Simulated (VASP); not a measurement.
## Be2Se: single point with PBE

The system is Be2Se.

```
Be Se
1.0
     3.23296    0.00000    0.00000
     0.00000    3.23296    0.00000
     0.00000    0.00000    8.12954
Be Se
4 2
Direct
  0.50000 0.50000 0.00000
  0.50000 0.00000 0.78994
  0.00000 0.00000 0.00000
  0.00000 0.50000 0.21006
  0.50000 0.00000 0.29673
  0.00000 0.50000 0.70327
```

| Property | Result |
| --- | --- |
| Program | VASP 6.6.1 |
| Task | single point |
| Functional | PBE |
| Potentials or basis | VASP PAW PBE potentials, release 64 (Be, Se) |
| Cutoff | 600 eV |
| k mesh | 6 × 6 × 2 |
| Occupations | gaussian, width 0.1 eV |
| Spin | no spin polarisation |
| Dipole correction | no |
| Further INCAR settings | ALGO = Normal; EDIFF = 1e-06; NBANDS = 19 |

```
Pressure               : -0.3 GPa
Largest force          : 0.077 eV/Å
Band gap on the k mesh : zero (bands 10 and 11 overlap by 1.64 eV)
```

Forces on the atoms (eV/Å):
```
Be   0.000  0.000  0.000
Be   0.000  0.000  0.066
Be   0.000  0.000  0.000
Be   0.000  0.000 -0.066
Se   0.000  0.000  0.077
Se   0.000  0.000 -0.077
```

Stress tensor (GPa, compression positive):
```
-0.83  0.00  0.00
 0.00 -0.83  0.00
 0.00  0.00  0.89
```

Levels at points of the mesh, in eV from the Fermi level:
```tsv
k point	band 7	band 8	band 9	band 10	band 11	band 12	band 13	band 14
(0.00, 0.00, 0.00)	-2.17	-1.58	-1.58	1.58	1.98	1.98	2.95	3.15
(0.50, 0.00, 0.00)	-2.03	-2.03	0.03	0.03	1.90	1.90	3.08	3.08
(0.50, 0.50, 0.00)	-4.32	-4.32	-1.51	-1.51	-0.02	-0.02	0.92	0.92
(0.00, 0.00, 0.50)	-1.72	-1.72	-0.46	0.29	2.09	2.09	2.82	3.51
(0.50, 0.00, 0.50)	-2.77	-2.77	0.04	0.04	2.94	2.94	3.05	3.05
(0.50, 0.50, 0.50)	-4.36	-4.36	-1.08	-1.08	0.25	0.25	0.33	0.33
```

Run time: 55 s on 1 thread of Intel Xeon 8481C, on a shared host, peak memory 0.23 GiB.

Caveat: the k points lie up to 0.39 Å⁻¹ apart, too coarse for converged energies and pressures of a metal; this functional lacks dispersion, which binds layers or chains, so the pressure and a relaxed spacing across them are unreliable.
